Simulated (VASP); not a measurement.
# Al16HO24 (a cell with a defect) in VASP: single point with PBE

Aim: the single point of Al16HO24 (a cell with a defect) with PBE.

All numbers are computed with VASP 6.6.1; they aren't measurements. Logs are shortened: lines on timing, memory, paths and dates and some standing lists are left out, and cuts for length are marked.

### 1 The cell of the first run

The cell holds a defect, 41 atoms: a = 5.181 Å, b = 10.361 Å, c = 10.361 Å, α = 55.29°, β = 55.29°, γ = 55.29°.

### 2 Single point, PBE

Contents of INCAR:

```
PREC = Accurate ; ENCUT = 520
EDIFF = 1E-6 ; ISMEAR = -1
SIGMA = 0.01 ; LREAL = Auto
LASPH = True ; NELM = 120
ALGO = Normal ; ISIF = 2
LWAVE = False ; LCHARG = True
GGA = PE ; LELF = True
LVHAR = True ; NELECT = 194.0
NBANDS = 122 ; GGA_COMPAT = False
```

Contents of KPOINTS:

```
regular mesh
0
Gamma
  1 1 1
```

Contents of POSCAR:

```
Al16HO24
1.0
    2.4039417600      1.3879164200      4.3742070900
   -4.8078835200      2.7758328500      8.7484141900
    0.0000000000     -5.5516656900      8.7484141900
Al O H
16 24 1
Direct
    0.6418001088      0.3239616926      0.3258698414
    0.8516835530      0.4270036183      0.4271327545
    0.1477099583      0.0746097811      0.0715956940
    0.3542377505      0.1707507925      0.1791035529
    0.6617492696      0.3244312590      0.8268917618
    0.8699417798      0.4407709472      0.9323857459
    0.1467225354      0.0734269931      0.5770953898
    0.3526755980      0.1758698176      0.6780353286
    0.6465463230      0.8235641919      0.3227288702
    0.8524830807      0.9260666692      0.4236023346
    0.1292088005      0.5586209442      0.0683426208
    0.3375501764      0.6750061543      0.1738036372
    0.6450464114      0.8286488200      0.8216471194
    0.8515447262      0.9248139872      0.9291595066
    0.1475462341      0.5724492996      0.5736066596
    0.3574164090      0.6755097576      0.6748526456
    0.4413008114      0.0224929428      0.3815570696
    0.9416249756      0.1286608959      0.2731489955
    0.0515955172      0.3571485481      0.2439685697
    0.7463795973      0.2135644673      0.0385469469
    0.2469823097      0.2831978110      0.4705968867
    0.5165014738      0.4726927041      0.1334372157
    0.4446052280      0.0237668142      0.8770684101
    0.9488541319      0.1271732290      0.7756023321
    0.0665674816      0.3699695181      0.7248245603
    0.7480420104      0.2122113447      0.5402497518
    0.2777730954      0.2689471029      0.9592319388
    0.5571246610      0.4767395526      0.6219693276
    0.4422213592      0.5227013887      0.3787266901
    0.9326929047      0.6294729084      0.2759015870
    0.0503934941      0.8723264629      0.2250892758
    0.7214486341      0.7304633078      0.0415060027
    0.2511470040      0.7872711049      0.4604585701
    0.5545795479      0.9756735817      0.1237037455
    0.4827179722      0.5267835381      0.8672727284
    0.9476765589      0.6422493894      0.7568014799
    0.0576111327      0.8707891509      0.7275577805
    0.7522322381      0.7162518551      0.5301232220
    0.2530524631      0.7858762318      0.9621850499
    0.5579363548      0.9769505611      0.6191726376
    0.9995431977      0.4996732188      0.0004232516
```

Potentials or basis: VASP PAW PBE potentials, release 64 (Al, O, H).

On the command line:

```console
cat potpaw_PBE.64/Al/POTCAR potpaw_PBE.64/O/POTCAR potpaw_PBE.64/H/POTCAR > POTCAR
mpirun -np 1 vasp_gam > vasp.out
```

OUTCAR:

```text
PREC = Accurate
   ENCUT = 520
   EDIFF = 1E-6
   ISMEAR = -1
   LREAL = Auto
   LASPH = True
   NELM = 120
   ISIF = 2
   GGA = PE
   NELECT = 194.0

 ion  position               nearest neighbor table
   1  0.642  0.324  0.326-  21 1.84  18 1.88  22 1.90  19 1.95  29 1.96  26 2.08   2 2.71   8 2.82
                            12 2.82   4 2.85   6 3.16   2 3.23  10 3.25
   2  0.852  0.427  0.427-  21 1.85  28 1.86  30 1.88  19 1.92  29 2.00  26 2.07   1 2.71  15 2.81
                             7 2.83  11 2.85   1 3.23   9 3.23   5 3.28
   3  0.148  0.075  0.072-  20 1.83  23 1.86  31 1.92  27 1.96  18 1.98  34 2.00   4 2.69  14 2.81
                            10 2.82   6 2.91   8 3.21   4 3.24  12 3.28
   4  0.354  0.171  0.179-  20 1.83  19 1.86  17 1.89  34 1.94  18 1.98  27 2.08   3 2.69   9 2.78
                             5 2.84   1 2.85  11 3.12   3 3.24   7 3.26
   5  0.662  0.324  0.827-  27 1.86  24 1.88  25 1.94  35 1.94  28 1.95  20 1.99   8 2.78  16 2.82
                             4 2.84   6 2.85   6 3.20  14 3.28   2 3.28  11 3.34
   6  0.870  0.441  0.932-  41 1.68  27 1.88  22 1.88  36 1.90  35 2.02  25 2.16  20 2.26  15 2.85
                             5 2.85   3 2.91  11 2.94  13 3.12   1 3.16   5 3.20  12 3.34  11 3.36
   7  0.147  0.073  0.577-  26 1.84  17 1.87  37 1.90  24 1.96  40 1.97  21 2.03   8 2.68  14 2.82
                            10 2.83   2 2.83   8 3.25  16 3.25   4 3.26
   8  0.353  0.176  0.678-  26 1.82  25 1.84  23 1.88  24 1.97  40 1.99  21 2.02   7 2.68   5 2.78
                            13 2.78   1 2.82   3 3.21  15 3.23   7 3.25
   9  0.647  0.824  0.323-  33 1.82  30 1.84  34 1.88  31 1.97  17 1.99  38 2.02  10 2.68  12 2.78
                             4 2.78  16 2.82  14 3.21   2 3.23  10 3.25
  10  0.852  0.926  0.424-  33 1.84  40 1.87  18 1.90  31 1.96  17 1.97  38 2.03   9 2.68   3 2.82
                             7 2.83  15 2.83   9 3.25   1 3.25  13 3.26
  11  0.129  0.559  0.068-  41 1.68  32 1.88  35 1.88  19 1.90  22 2.02  30 2.16  39 2.27   2 2.85
                            12 2.85  14 2.91   6 2.94   4 3.12  16 3.16  12 3.20   5 3.34   6 3.36
  12  0.338  0.675  0.174-  32 1.86  31 1.88  22 1.94  30 1.94  29 1.95  39 1.99   9 2.78   1 2.82
                            13 2.84  11 2.85  11 3.20   3 3.28  15 3.29   6 3.34
  13  0.645  0.829  0.822-  39 1.83  36 1.86  40 1.89  23 1.94  37 1.98  32 2.08  14 2.69   8 2.78
                            12 2.84  16 2.85   6 3.12  14 3.24  10 3.26
  14  0.852  0.925  0.929-  39 1.83  34 1.86  24 1.92  32 1.96  37 1.98  23 2.00  13 2.69   3 2.81
                             7 2.82  11 2.91   9 3.21  13 3.24   5 3.28
  15  0.148  0.572  0.574-  38 1.85  29 1.86  25 1.88  36 1.92  28 2.00  33 2.07  16 2.71   2 2.81
                            10 2.83   6 2.85  16 3.23   8 3.23  12 3.29
  16  0.357  0.676  0.675-  38 1.84  37 1.88  35 1.90  36 1.95  28 1.96  33 2.08  15 2.71   9 2.82
                             5 2.82  13 2.85  11 3.16  15 3.23   7 3.25
  17  0.441  0.022  0.382-   7 1.87   4 1.89  10 1.97   9 1.99
  18  0.942  0.129  0.273-   1 1.88  10 1.90   4 1.98   3 1.98
  19  0.052  0.357  0.244-   4 1.86  11 1.90   2 1.92   1 1.95
  20  0.746  0.214  0.039-   3 1.83   4 1.83   5 1.99   6 2.26
  21  0.247  0.283  0.471-   1 1.84   2 1.85   8 2.02   7 2.03
  22  0.517  0.473  0.133-   6 1.88   1 1.90  12 1.94  11 2.02
[... 16 lines left out ...]
  39  0.253  0.786  0.962-  14 1.83  13 1.83  12 1.99  11 2.27
  40  0.558  0.977  0.619-  10 1.87  13 1.89   7 1.97   8 1.99
  41  1.000  0.500  0.000-  11 1.68   6 1.68

  LATTYP: Found a base centered monoclinic cell.
 ALAT       =    14.1357249055
 B/A-ratio  =     0.6802457681
 C/A-ratio  =     0.3664920511
 COS(beta)  =    -0.1016821385

  Lattice vectors:

 A1 = (   7.2118252800,  -1.3879164300,  -4.3742071000)
 A2 = (   2.4039417600,   6.9395821100,  -4.3742071000)
 A3 = (   2.4039417600,   1.3879164200,   4.3742070900)

Analysis of symmetry for initial positions (statically):
=====================================================================
 Subroutine PRICEL returns:
 Original cell was already a primitive cell.

 Routine SETGRP: Setting up the symmetry group for a
 base centered monoclinic supercell.

 Subroutine GETGRP returns: Found  1 space group operations
 (whereof  1 operations were pure point group operations)
 out of a pool of  4 trial point group operations.

The static configuration has the point symmetry C_1 .

Analysis of symmetry for dynamics (positions and initial velocities):
=====================================================================
 Subroutine PRICEL returns:
 Original cell was already a primitive cell.

 Routine SETGRP: Setting up the symmetry group for a
 base centered monoclinic supercell.

 Subroutine GETGRP returns: Found  1 space group operations
 (whereof  1 operations were pure point group operations)
 out of a pool of  4 trial point group operations.

[... 110 lines left out ...]

Automatic generation of k-mesh.
 Grid dimensions read from file:
 generate k-points for:    1    1    1

 Generating k-lattice:

  Cartesian coordinates                     Fractional coordinates (reciprocal lattice)
     0.207991728  0.120084080  0.076204287     1.000000000  0.000000000  0.000000000
    -0.103995864  0.060042040  0.038102144    -0.000000000  1.000000000  0.000000000
    -0.000000000 -0.120084080  0.038102144     0.000000000  0.000000000  1.000000000

  Length of vectors
     0.251967932  0.125983966  0.125983966

  Shift w.r.t. Gamma in fractional coordinates (k-lattice)
     0.000000000  0.000000000  0.000000000

 Subroutine IBZKPT returns following result:
 ===========================================

 Found      1 irreducible k-points:

 Following reciprocal coordinates:
            Coordinates               Weight
  0.000000  0.000000  0.000000      1.000000
   k-points           NKPTS =      1   k-points in BZ     NKDIM =      1   number of bands    NBANDS=    122
   number of dos      NEDOS =    301   number of ions     NIONS =     41
   total plane-waves  NPLWV = 256000
   dimension x,y,z NGX =    40 NGY =   80 NGZ =   80
   dimension x,y,z NGXF=    80 NGYF=  160 NGZF=  160
   ions per type =              16  24   1
   NGX,Y,Z   is equivalent  to a cutoff of  12.84, 12.84, 12.84 a.u.
   NGXF,Y,Z  is equivalent  to a cutoff of  25.67, 25.67, 25.67 a.u.
 SYSTEM =  unknown system
   PREC   = accura    normal or accurate (medium, high low for compatibility)
   ISTART =      0    job   : 0-new  1-cont  2-samecut
   ICHARG =      2    charge: 1-file 2-atom 10-const
   ISPIN  =      1    spin polarized calculation?
   LNONCOLLINEAR =      F non collinear calculations
   LSORBIT =      F    spin-orbit coupling
   LASPH  =      T    aspherical Exc in radial PAW
   ENCUT  =  520.0 eV  38.22 Ry    6.18 a.u.   9.63 19.27 19.27*2*pi/ulx,y,z
   NELM   =    120;   NELMIN=  2; NELMDL= -5     # of ELM steps
   EDIFF  = 0.1E-05   stopping-criterion for ELM
   LREAL  =      T    real-space projection
   EDIFFG = 0.1E-04   stopping-criterion for IOM
   NSW    =      0    number of steps for IOM
   IBRION =     -1    ionic relax: 0-MD 1-quasi-New 2-CG
   NFREE  =      0    steps in history (QN), initial steepest desc. (CG)
   ISIF   =      2    stress and relaxation
   ISYM   =      2    0-nonsym 1-usesym 2-fastsym
   POTIM  = 0.5000    time-step for ionic-motion
   TEBEG  =    0.0;   TEEND  =   0.0 temperature during run
   PSTRESS=    0.0 pullay stress
   NELECT =     194.0000    total number of electrons
   NUPDOWN=      -1.0000    fix difference up-down
   EMIN   =  10.00;   EMAX   =-10.00  energy-range for DOS
   EFERMI =   0.00;   METHOD = LEGACY
   ISMEAR =    -1;   SIGMA  =   0.01  broadening in eV -4-tet -1-fermi 0-gaus
   EFERMI_NEDOS =   21; number of points for ismear=-14 and -15
   IALGO  =     38    algorithm
   IMIX   =      4    mixing-type and parameters
     AMIX     =   0.40;   BMIX     =  1.00
     AMIX_MAG =   1.60;   BMIX_MAG =  1.00
  volume/ion in A,a.u.               =       8.54        57.65
  Fermi-wavevector in a.u.,A,eV,Ry     =   1.344444  2.540631 24.592943  1.807530
  Thomas-Fermi vector in A             =   2.472437
   LORBIT       =      0    0 simple, 1 ext, 2 COOP (PROOUT), +10 PAW based schemes
   GGA     = PE    functional components
   LHFCALC =     F    Hartree Fock is set to
   AEXX    =    0.0000 exact exchange contribution
   IVDW    =     0    specifies the selected vdW correction
   LEPSILON=     F    determine dielectric tensor
   LRPA    =     F    only Hartree local field effects (RPA)
 non-spin polarized calculation
  energy-cutoff  :      520.00
  volume of cell :      350.27
 maximum number of plane-waves:      4692
 NGX is ok and might be reduce to    40

 number of electron     193.9999995 magnetization

 Free energy of the ion-electron system (eV)
  ---------------------------------------------------
  ext. energy  EPLUGINS =         0.00000000
  ---------------------------------------------------
  free energy    TOTEN  =      -287.77234401 eV

  energy without entropy =     -287.77234401  energy(sigma->0) =     -287.77234401

 E-fermi :   8.6123     XC(G=0): -11.6185

 val. band max:        8.3637179328   @ k =   0.0000   0.0000   0.0000
 cond. band min:      12.0082325515   @ k =   0.0000   0.0000   0.0000
 fundamental gap:      3.6445146187
 Fermi energy:         8.6123273281

 k-point     1 :       0.0000    0.0000    0.0000
  band No.  band energies     occupation
      1     -13.1872      2.00000
      2     -12.1854      2.00000
      3     -12.1434      2.00000
      4     -12.1151      2.00000
      5     -11.9404      2.00000
      6     -11.8589      2.00000
[... 101 lines left out ...]
    108      15.3267      0.00000
    109      15.5745      0.00000
 [bands above 109 left out]

------------------------ aborting loop because EDIFF is reached ----------------------------------------

  FORCE on cell =-STRESS in cart. coord.  units (eV):
  Direction    XX          YY          ZZ          XY          YZ          ZX
  --------------------------------------------------------------------------------------
  -------------------------------------------------------------------------------------
  Total       22.2761150     28.8091994     10.3455887     -4.3968631     -0.2418348     -2.8635815
  in kB      101.8948408    131.7783101     47.3225295    -20.1120198     -1.1061945    -13.0985218
  external PRESSURE =      93.6652268 kB  Pullay stress =       0.0000000 kB

 VOLUME and BASIS-vectors are now :
 -----------------------------------------------------------------------------
  energy-cutoff  :      520.00
  volume of cell :      350.27
      direct lattice vectors                 reciprocal lattice vectors
     2.403941760  1.387916420  4.374207090     0.207991728  0.120084080  0.076204287
    -4.807883520  2.775832850  8.748414190    -0.103995864  0.060042040  0.038102144
     0.000000000 -5.551665690  8.748414190    -0.000000000 -0.120084080  0.038102144

 POSITION                                       TOTAL-FORCE (eV/Angst)
 -----------------------------------------------------------------------------------
     -0.01472     -0.01909      8.49236         0.003354     -0.000137     -0.008837
     -0.00559     -0.00394     11.19778         0.005401      0.003318      0.011518
     -0.00363      0.01464      1.92518         0.007799      0.003728     -0.006294
      0.03062     -0.02870      4.61018        -0.007364      0.007170      0.008229
      0.03098     -2.77161     12.96688        -0.004758     -0.003486     -0.015856
     -0.02789     -2.74538     15.81825         0.010847      0.002256     -0.011172
[... 33 lines left out ...]
     -3.35582      0.04878     16.40408         0.001731     -0.006833      0.003696
      0.00047      2.77194      8.74726         0.000957      0.002282      0.000818
 -----------------------------------------------------------------------------------
    total drift:                                0.001238     -0.006099     -0.001016

  FREE ENERGIE OF THE ION-ELECTRON SYSTEM (eV)
  ---------------------------------------------------
  free  energy   TOTEN  =      -287.7723440130 eV

  energy  without entropy=     -287.7723440130  energy(sigma->0) =     -287.77234401
```

It took 4.1 min on 1 thread of Intel Xeon 8481C, shared host; peak memory 0.52 GiB.

Results:

| Quantity | Value |
| --- | --- |
| Free energy | -287.7723 eV |
| Largest force | 0.023 eV/Å |

Forces on the atoms (eV/Å):
```
Al   0.003  0.000 -0.009
Al   0.005  0.003  0.012
Al   0.008  0.004 -0.006
Al  -0.007  0.007  0.008
Al  -0.005 -0.003 -0.016
Al   0.011  0.002 -0.011
Al  -0.003  0.001 -0.009
Al   0.002  0.002  0.008
Al   0.001  0.003 -0.011
Al   0.005 -0.003  0.011
Al  -0.005 -0.005  0.016
Al  -0.001 -0.002  0.015
Al   0.004  0.000 -0.006
Al  -0.006 -0.001  0.008
Al  -0.004  0.002 -0.013
Al  -0.001 -0.001  0.008
O   -0.003  0.006 -0.003
O   -0.005 -0.005  0.003
O    0.008  0.001 -0.003
O   -0.002  0.004 -0.003
O   -0.006 -0.004  0.001
O   -0.002 -0.003 -0.010
O   -0.001  0.003  0.003
O   -0.001 -0.008 -0.001
O   -0.004 -0.002  0.006
O    0.007  0.002  0.009
O    0.003  0.002  0.008
O    0.001 -0.003  0.003
O   -0.007 -0.002 -0.002
O    0.001  0.001 -0.005
O    0.007  0.000 -0.005
O    0.001  0.007  0.002
O   -0.004 -0.007 -0.005
O    0.007  0.003 -0.004
O    0.003  0.000  0.007
O   -0.006  0.003  0.002
O    0.002  0.002  0.003
O    0.007  0.004  0.001
O   -0.016 -0.008 -0.014
O    0.002 -0.007  0.004
H    0.001  0.002  0.001
```

Caveat: the k points lie up to 1.22 Å⁻¹ apart, too coarse for converged energies, forces and pressures; the cell carries a net charge on a neutralising background, which shifts energy and pressure; the cell is charged against a uniform background, so pressure and absolute levels hang on convention.
